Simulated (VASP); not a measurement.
Write the native input for VASP 6.6.1 that does the following.

| Property | Result |
| --- | --- |
| Task | relaxation of shape and atoms at fixed volume |
| Functional | PBE |
| Potentials or basis | VASP PAW PBE potentials, release 64 (Bi_d, P) |
| Cutoff | 600 eV |
| k mesh | 10 × 10 × 6 |
| Occupations | gaussian, width 0.05 eV |
| Spin | no spin polarisation |
| Dipole correction | no |
| Further INCAR settings | ALGO = Normal; EDIFF = 1e-06; IBRION = 2; EDIFFG = -0.01; NSW = 60; ISIF = 4 |

The structure of BiP lies in POSCAR:

```
BiP
1.0
    4.0767179548      0.0000000000      0.0000000000
   -2.0383589774      3.5305413129      0.0000000000
    0.0000000000      0.0000000000      7.2642726728
Bi P
2 2
Direct
    0.0000000000      0.0000000000      0.0000000000
    0.0000000000      0.0000000000      0.5000000000
    0.3333333333      0.6666666667      0.2500000000
    0.6666666667      0.3333333333      0.7500000000
```

These files were run (other wordings do the same):

INCAR

```
PREC = Accurate
ENCUT = 600
EDIFF = 1E-6
ISMEAR = 0
SIGMA = 0.05
LREAL = False
LASPH = True
NELM = 100
ALGO = Normal
ISIF = 4
LWAVE = False
LCHARG = False
GGA = PE
IBRION = 2
NSW = 60
EDIFFG = -0.01
```

KPOINTS

```
regular mesh
0
Gamma
  10 10 6
```

Potentials or basis: VASP PAW PBE potentials, release 64 (Bi_d, P).

Command:

```bash
$ cat potpaw_PBE.64/Bi_d/POTCAR potpaw_PBE.64/P/POTCAR > POTCAR
$ mpirun -np 1 vasp_std > vasp.out
```

It gave:

```json
{"Energy gained by relaxing": "0.1 meV/atom", "Ionic steps": "3", "Pressure after relaxing": "-1.2 GPa", "Band gap on the k mesh": "zero (bands 20 and 21 overlap by 0.87 eV)"}
```

Caveat: spin-orbit coupling is left out, which moves the levels of the heavy elements.

Run time: 2.2 min on 1 thread of Intel(R) Xeon(R) 6975P-C (Granite Rapids) (shared host), peak memory 0.36 GiB.
